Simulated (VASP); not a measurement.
# GaBiSe4 in VASP: further runs

GaBiSe4 is run at these levels: PBE; tasks: single point, relaxation of cell and atoms.

Everything below comes from runs of VASP 6.6.1. Logs are shortened: lines on timing, memory, paths and dates and some standing lists are left out, and cuts for length are marked.

## Step 1: The cell of the first run

The structure is hexagonal, space group P-6 (No. 174). Conventional cell: a = 5.858 Å, b = 5.858 Å, c = 5.270 Å, α = 90.00°, β = 90.00°, γ = 120.00°. Ga (site symmetry -6) has 6 Se at 3.13 Å and 3 Bi at 3.38 Å within 4.1 Å. Within 4.1 Å of Bi (site symmetry -6) lie 6 Se at 3.13 Å and 3 Ga at 3.38 Å. Se (site symmetry m) has 6 Se at 2.88 to 2.97 Å and 2 Bi at 3.13 Å and 2 Ga at 3.13 Å within 3.8 Å. Within 3.8 Å of Se (site symmetry -6) lie 6 Se at 2.88 to 2.97 Å.

The cell was generated, and may not be a known phase.

## Step 2: Single point, PBE

Input file INCAR:

```
SYSTEM = GaBiSe4
ALGO = Normal
EDIFF = 1E-6
ENCUT = 500
GGA = PE
GGA_COMPAT = .FALSE.
ISIF = 2
ISMEAR = 0
LASPH = .TRUE.
LCHARG = .FALSE.
LREAL = .FALSE.
LWAVE = .FALSE.
NBANDS = 35
NELM = 120
PREC = Accurate
SIGMA = 0.15
```

Input file KPOINTS:

```
k-points
0
G
  2 2 2
  0 0 0
```

Input file POSCAR:

```
GaBiSe4
1.0
    5.8583521105     -0.0000000027      0.0000000000
   -2.9291760530      5.0734817534      0.0000000000
    0.0000000000      0.0000000000      5.2695017101
Ga Bi Se
1 1 4
Direct
    0.0000000000      0.0000000000      0.0000000000
    0.6666666667      0.3333333333      0.0000000000
    0.8406886785      0.1745450881      0.5000000000
    0.8254549119      0.6661435904      0.5000000000
    0.3338564096      0.1593113215      0.5000000000
    0.3333333333      0.6666666667      0.5000000000
```

Potentials or basis: VASP PAW PBE potentials, release 64 (Ga_d, Bi_d, Se).

On the command line:

```console
$ cat potpaw_PBE.64/Ga_d/POTCAR potpaw_PBE.64/Bi_d/POTCAR potpaw_PBE.64/Se/POTCAR > POTCAR
$ mpirun -np 1 vasp_std > vasp.out
```

OUTCAR:

```text
SYSTEM = GaBiSe4
   EDIFF = 1E-6
   ENCUT = 500
   GGA = PE
   ISIF = 2
   ISMEAR = 0
   LASPH = .TRUE.
   LREAL = .FALSE.
   NELM = 120
   PREC = Accurate

 ion  position               nearest neighbor table
   1  0.000  0.000  0.000-   2 3.38   2 3.38   2 3.38
   2  0.667  0.333  0.000-   3 3.13   3 3.13   5 3.13   5 3.13   4 3.13   4 3.13   1 3.38   1 3.38
                             1 3.38
   3  0.841  0.175  0.500-   2 3.13   2 3.13
   4  0.825  0.666  0.500-   2 3.13   2 3.13
   5  0.334  0.159  0.500-   2 3.13   2 3.13
   6  0.333  0.667  0.500-

  LATTYP: Found a hexagonal cell.
 ALAT       =     5.8583521105
 C/A-ratio  =     0.8994853178

  Lattice vectors:

 A1 = (   5.8583521105,  -0.0000000027,   0.0000000000)
 A2 = (  -2.9291760530,   5.0734817534,   0.0000000000)
 A3 = (   0.0000000000,   0.0000000000,   5.2695017101)

Analysis of symmetry for initial positions (statically):
=====================================================================
 Subroutine PRICEL returns:
 Original cell was already a primitive cell.

 Routine SETGRP: Setting up the symmetry group for a
 hexagonal supercell.

 Subroutine GETGRP returns: Found  6 space group operations
 (whereof  6 operations were pure point group operations)
 out of a pool of 24 trial point group operations.

The static configuration has the point symmetry C_3h.

Analysis of symmetry for dynamics (positions and initial velocities):
=====================================================================
 Subroutine PRICEL returns:
 Original cell was already a primitive cell.

 Routine SETGRP: Setting up the symmetry group for a
 hexagonal supercell.

 Subroutine GETGRP returns: Found  6 space group operations
 (whereof  6 operations were pure point group operations)
 out of a pool of 24 trial point group operations.

The dynamic configuration has the point symmetry C_3h.

 Subroutine INISYM returns: Found  6 space group operations
 (whereof  6 operations are pure point group operations),
 and found     1 'primitive' translations

----------------------------------------------------------------------------------------

                                     Primitive cell

  volume of cell :     156.6214

  direct lattice vectors                    reciprocal lattice vectors
     5.858352111 -0.000000003  0.000000000     0.170696466  0.098551650  0.000000000
    -2.929176053  5.073481753  0.000000000     0.000000000  0.197103301  0.000000000
[... 68 lines left out ...]
   LSORBIT =      F    spin-orbit coupling
   LASPH  =      T    aspherical Exc in radial PAW
   ENCUT  =  500.0 eV  36.75 Ry    6.06 a.u.  10.68 10.68  9.61*2*pi/ulx,y,z
   NELM   =    120;   NELMIN=  2; NELMDL= -5     # of ELM steps
   EDIFF  = 0.1E-05   stopping-criterion for ELM
   LREAL  =      F    real-space projection
[... 7 lines left out ...]
   TEBEG  =    0.0;   TEEND  =   0.0 temperature during run
   PSTRESS=    0.0 pullay stress
   NELECT =      52.0000    total number of electrons
   NUPDOWN=      -1.0000    fix difference up-down
   EMIN   =  10.00;   EMAX   =-10.00  energy-range for DOS
   EFERMI =   0.00;   METHOD = LEGACY
   ISMEAR =     0;   SIGMA  =   0.15  broadening in eV -4-tet -1-fermi 0-gaus
   EFERMI_NEDOS =   21; number of points for ismear=-14 and -15
   IALGO  =     38    algorithm
   IMIX   =      4    mixing-type and parameters
     AMIX     =   0.40;   BMIX     =  1.00
     AMIX_MAG =   1.60;   BMIX_MAG =  1.00
  volume/ion in A,a.u.               =      26.10       176.16
  Fermi-wavevector in a.u.,A,eV,Ry     =   1.133598  2.142189 17.484077  1.285043
  Thomas-Fermi vector in A             =   2.270301
   LORBIT       =      0    0 simple, 1 ext, 2 COOP (PROOUT), +10 PAW based schemes
   GGA     = PE    functional components
   LHFCALC =     F    Hartree Fock is set to
   AEXX    =    0.0000 exact exchange contribution
   IVDW    =     0    specifies the selected vdW correction
   LEPSILON=     F    determine dielectric tensor
   LRPA    =     F    only Hartree local field effects (RPA)
 non-spin polarized calculation
 Gauss-broadening in eV      SIGMA  =   0.15
  energy-cutoff  :      500.00
  volume of cell :      156.62
 maximum number of plane-waves:      4015
 NGX is ok and might be reduce to    48

 number of electron      51.9999993 magnetization

 Free energy of the ion-electron system (eV)
  ---------------------------------------------------
  ext. energy  EPLUGINS =         0.00000000
  ---------------------------------------------------
  free energy    TOTEN  =       -20.21513664 eV

  energy without entropy =      -20.18241381  energy(sigma->0) =      -20.19877523

 E-fermi :   4.5970     XC(G=0):  -9.4956

 val. band max:        3.9104524178   @ k =   0.0000   0.0000   0.5000
 cond. band min:       4.6546135945   @ k =   0.5000   0.0000   0.0000
 fundamental gap:      0.7441611768
 Fermi energy:         4.5970100179

 k-point     1 :       0.0000    0.0000    0.0000
  band No.  band energies     occupation
      1     -19.0327      2.00000
      2     -18.9858      2.00000
      3     -18.9858      2.00000
      4     -18.8870      2.00000
      5     -18.8870      2.00000
      6     -11.1392      2.00000
[... 141 lines left out ...]
     34       8.0295      0.00000
     35      10.4599      0.00000

------------------------ aborting loop because EDIFF is reached ----------------------------------------

  FORCE on cell =-STRESS in cart. coord.  units (eV):
  Direction    XX          YY          ZZ          XY          YZ          ZX
  --------------------------------------------------------------------------------------
  -------------------------------------------------------------------------------------
  Total        0.0358230      0.0358230      0.0712925     -0.0000001     -0.0000000      0.0000000
  in kB        0.3664561      0.3664561      0.7292948     -0.0000007     -0.0000000      0.0000000
  external PRESSURE =       0.4874023 kB  Pullay stress =       0.0000000 kB

 VOLUME and BASIS-vectors are now :
 -----------------------------------------------------------------------------
  energy-cutoff  :      500.00
  volume of cell :      156.62
      direct lattice vectors                 reciprocal lattice vectors
     5.858352111 -0.000000003  0.000000000     0.170696466  0.098551650  0.000000000
    -2.929176053  5.073481753  0.000000000     0.000000000  0.197103301  0.000000000
     0.000000000  0.000000000  5.269501710     0.000000000  0.000000000  0.189771264

 POSITION                                       TOTAL-FORCE (eV/Angst)
 -----------------------------------------------------------------------------------
      0.00000      0.00000      0.00000         0.000000      0.000000      0.000000
      2.92918      1.69116      0.00000         0.000000      0.000000      0.000000
      4.41378      0.88555      2.63475         0.018999     -0.018376      0.000000
      2.88455      3.37967      2.63475         0.006415      0.025642     -0.000000
      1.48920      0.80826      2.63475        -0.025414     -0.007265      0.000000
      0.00000      3.38232      2.63475        -0.000000      0.000000      0.000000
 -----------------------------------------------------------------------------------
    total drift:                               -0.000000      0.000000      0.000000

  FREE ENERGIE OF THE ION-ELECTRON SYSTEM (eV)
  ---------------------------------------------------
  free  energy   TOTEN  =       -20.2151366438 eV

  energy  without entropy=      -20.1824138080  energy(sigma->0) =      -20.19877523
```

It took 70 s on 1 thread of Intel Xeon (Emerald Rapids), shared host; peak memory 0.29 GiB.

Results:

```yaml
Free_energy: -20.2151 eV
Pressure: 0.0 GPa
Largest_force: 0.026 eV/Å
Band_gap_on_the_k_mesh: zero (bands 26 and 27 overlap by 1.88 eV)
```

Forces in eV/Å, atoms in the order of the input:
```
Ga   0.000  0.000  0.000
Bi   0.000  0.000  0.000
Se   0.019 -0.018  0.000
Se   0.006  0.026  0.000
Se  -0.025 -0.007  0.000
Se   0.000  0.000  0.000
```

Caveat: the k points lie up to 0.62 Å⁻¹ apart, too coarse for converged energies and pressures of a metal; spin-orbit coupling is left out, which moves the levels of the heavy elements.

## Step 3: Relaxation of cell and atoms, PBE

This run uses another cell than the first one, of 26.97 Å³/atom.

Input file INCAR:

```
PREC     = Accurate       # precision mode
ENCUT    = 500            # plane-wave cutoff, eV
EDIFF    = 1E-7           # SCF threshold, eV
ISMEAR   = 0              # smearing method
SIGMA    = 0.15           # smearing width, eV
LREAL    = F              # projectors in reciprocal space
LASPH    = T              # aspherical terms in the spheres
NELM     = 120            # most SCF steps
ALGO     = Normal         # electronic algorithm
ISIF     = 3              # what is computed and relaxed
LWAVE    = F              # write WAVECAR
LCHARG   = F              # write CHGCAR
GGA      = PE             # functional
IBRION   = 2              # ionic algorithm
NSW      = 36             # ionic steps
EDIFFG   = -0.08          # ionic threshold
GGA_COMPAT= F            
NELMIN   = 4
```

Input file KPOINTS:

```
Automatic mesh
0
Gamma
  2 2 3
```

Input file POSCAR:

```
GaBiSe4
1.0
    6.1150826700      0.0000000000      0.0000000000
   -3.0575413400      5.2958169400      0.0000000000
    0.0000000000      0.0000000000      4.9966536500
Ga Bi Se
1 1 4
Direct
    0.0000000000      0.0000000000      0.0000000000
    0.6666666700      0.3333333300      0.0000000000
    0.3333333300      0.6666666700      0.0000000000
    0.6595750800      0.8297875400      0.5000000000
    0.1702124600      0.8297875400      0.5000000000
    0.1702124600      0.3404249200      0.5000000000
```

Potentials or basis: VASP PAW PBE potentials, release 64 (Ga_d, Bi_d, Se).

On the command line:

```console
$ cat potpaw_PBE.64/Ga_d/POTCAR potpaw_PBE.64/Bi_d/POTCAR potpaw_PBE.64/Se/POTCAR > POTCAR
$ mpirun -np 1 vasp_std > vasp.out
```

It took 3.3 min on 1 thread of Intel Xeon 8481C, shared host; peak memory 0.29 GiB.

Results (log left out):

```
Free energy                           : -19.3661 eV
Relaxed volume                        : 22.76 Å³/atom
Relaxed cell                          : a = 5.639 Å, b = 5.639 Å, c = 4.960 Å, α = 90.00°, β = 90.00°, γ = 120.00°
Space group after relaxing (to 0.1 Å) : P-6m2 (No. 187)
Energy gained by relaxing             : 127.9 meV/atom
Ionic steps                           : 5
Pressure after relaxing               : 0.4 GPa
Largest force after relaxing          : 0.032 eV/Å
Band gap on the k mesh                : zero (bands 26 and 27 overlap by 1.27 eV)
```

Forces on the atoms (eV/Å):
```
Ga   0.000  0.000  0.000
Bi   0.000  0.000  0.000
Se   0.000  0.000  0.000
Se   0.028  0.016  0.000
Se  -0.028  0.016  0.000
Se   0.000 -0.032  0.000
```

Stress tensor (GPa, compression positive):
```
0.53 0.00 0.00
0.00 0.53 0.00
0.00 0.00 0.09
```

Step by step:
| step | energy change (eV) | largest force (eV/Å) | pressure (GPa) | volume (Å³) |
| --- | --- | --- | --- | --- |
| 1 | 0.0000 | 0.1330 | -6.46 | 161.81 |
| 2 | -0.7144 | 0.5357 | -0.08 | 137.56 |
| 3 | -0.7166 | 0.5597 | 0.43 | 136.44 |
| 4 | -0.7607 | 0.2340 | 0.34 | 136.54 |
| 5 | -0.7675 | 0.0323 | 0.39 | 136.59 |

Final structure:
```yaml
crystal:
  lattice:
    - [5.63870, 0.00000, 0.00000]
    - [-2.81935, 4.88325, 0.00000]
    - [0.00000, 0.00000, 4.96038]
  atoms:
    - { symbol: Ga, position: [0.00000, 0.00000, 0.00000] }
    - { symbol: Bi, position: [0.66667, 0.33333, 0.00000] }
    - { symbol: Se, position: [0.33333, 0.66667, 0.00000] }
    - { symbol: Se, position: [0.66975, 0.83488, 0.50000] }
    - { symbol: Se, position: [0.16512, 0.83488, 0.50000] }
    - { symbol: Se, position: [0.16512, 0.33025, 0.50000] }
```

Levels at points of the mesh, in eV from the Fermi level:
| k point | band 23 | band 24 | band 25 | band 26 | band 27 | band 28 | band 29 | band 30 |
| --- | --- | --- | --- | --- | --- | --- | --- | --- |
| (0.00, 0.00, 0.00) | -1.64 | -1.64 | -1.13 | -0.43 | -0.43 | 0.92 | 2.04 | 2.80 |
| (0.50, 0.00, 0.00) | -1.98 | -1.75 | -1.39 | -0.40 | -0.20 | 0.79 | 1.64 | 1.77 |

Caveat: the k points lie up to 0.64 Å⁻¹ apart in the final cell, too coarse for converged energies and pressures of a metal; the volume moved by over 15 % at a fixed basis, so the end points are rough; spin-orbit coupling is left out, which moves the levels of the heavy elements; the relaxation stopped at a loose force limit of 0.08 eV/Å, so its end isn't a converged minimum.

The gap in the log of VASP goes by the Fermi energy; the results here count the filled bands.